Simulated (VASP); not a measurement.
Write the native input for VASP 6.6.1 that does the following.

```yaml
Task: single point
Functional: PBEsol
Potentials_or_basis: VASP PAW PBE potentials, release 64 (W_sv, Si)
Cutoff: 520 eV
k_mesh: 12 × 12 × 12
Occupations: fermi-dirac, width 0.05 eV
Spin: no spin polarisation
Dipole_correction: no
Further_INCAR_settings: ALGO = Normal; EDIFF = 1e-07; NBANDS = 18
```

The structure of Si2W lies in POSCAR:

```
Si2W
1.0
   -1.6010876730      1.6010876730      3.9087335624
    1.6010876730     -1.6010876730      3.9087335624
    1.6010876730      1.6010876730     -3.9087335624
W Si
1 2
Direct
    0.0000000000      0.0000000000      0.0000000000
    0.6655466923      0.6655466923      0.0000000000
    0.3344533077      0.3344533077      0.0000000000
```

One way to write it, as run:

INCAR

```
SYSTEM = Si2W
PREC = Accurate
ENCUT = 520
EDIFF = 1E-7
ISMEAR = -1
SIGMA = 0.05
LREAL = .FALSE.
LASPH = .TRUE.
NELM = 60
ALGO = Normal
ISIF = 2
LWAVE = .FALSE.
LCHARG = .TRUE.
GGA = PS
LELF = .TRUE.
LVHAR = .TRUE.
NBANDS = 18
```

KPOINTS

```
regular mesh
0
G
  12 12 12
  0 0 0
```

Potentials or basis: VASP PAW PBE potentials, release 64 (W_sv, Si).

Command:

```console
$ cat potpaw_PBE.64/W_sv/POTCAR potpaw_PBE.64/Si/POTCAR > POTCAR
$ mpirun -np 1 vasp_std > vasp.out
```

Results of the run:

```
Pressure               : 0.3 GPa
Largest force          : 0.009 eV/Å
Band gap on the k mesh : zero (bands 11 and 12 overlap by 1.34 eV)
```

Caveat: the PAW data sets were made with another functional, which shifts forces and pressure a little; spin-orbit coupling is left out, which moves the levels of the heavy elements.

Wall time 74 s on 1 thread of Intel(R) Xeon(R) 6975P-C (Granite Rapids), on a shared host, peak memory 0.27 GiB.
